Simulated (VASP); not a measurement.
Set up this calculation in VASP 6.6.1, as the native input.

| Item | Value |
| --- | --- |
| Task | single point |
| Functional | LDA |
| Potentials or basis | VASP PAW LDA potentials, release 64 (Ga_d, O) |
| Cutoff | 520 eV |
| k mesh | 7 × 7 × 6 |
| Occupations | fermi-dirac, width 0.05 eV |
| Spin | no spin polarisation |
| Dipole correction | no |
| Further INCAR settings | ALGO = Normal; EDIFF = 1e-07; NBANDS = 55 |

The structure of Ga2O3 lies in POSCAR:

```
Ga2O3
1.0
    2.3179212500      1.2581264500      4.4742662200
   -2.5509934300      1.4286969400      4.5491501200
    0.0311823000     -3.0043605900      4.6137079300
Ga O
4 6
Direct
    0.3553244100      0.3576517600      0.3548632800
    0.1425823200      0.1442742200      0.1480931700
    0.6468463500      0.6419328800      0.6452237600
    0.8592894300      0.8523076500      0.8544967900
    0.5515900100      0.9481765900      0.2505836600
    0.2498911000      0.5524962900      0.9485709500
    0.9446932100      0.2544862100      0.5497006100
    0.4476117200      0.0548504200      0.7469451800
    0.7492186700      0.4434973300      0.0559413900
    0.0529527900      0.7503266700      0.4455812100
```

One way to write it, as run:

INCAR

```
SYSTEM = Ga2O3
PREC = Accurate
ENCUT = 520
EDIFF = 1E-7
ISMEAR = -1
SIGMA = 0.05
LREAL = .False.
LASPH = .True.
NELM = 60
ALGO = Normal
ISIF = 2
LWAVE = .False.
LCHARG = .False.
GGA = CA
NBANDS = 55
```

KPOINTS

```
regular mesh
0
Gamma
  7 7 6
  0 0 0
```

Potentials or basis: VASP PAW LDA potentials, release 64 (Ga_d, O).

Command:

```sh
$ cat potpaw_LDA.64/Ga_d/POTCAR potpaw_LDA.64/O/POTCAR > POTCAR
$ mpirun -np 1 vasp_std > vasp.out
```

Results of the run:

```yaml
Pressure: -1.0 GPa
Largest_force: 0.948 eV/Å
Band_gap_on_the_k_mesh: 2.62 eV (least direct gap 2.80 eV)
```

Caveat: the stress differs along the axes, from -6 to 6 GPa.

Wall time 15 min on 1 thread of AMD EPYC 9755 128-Core Processor, on a shared host, peak memory 0.57 GiB.
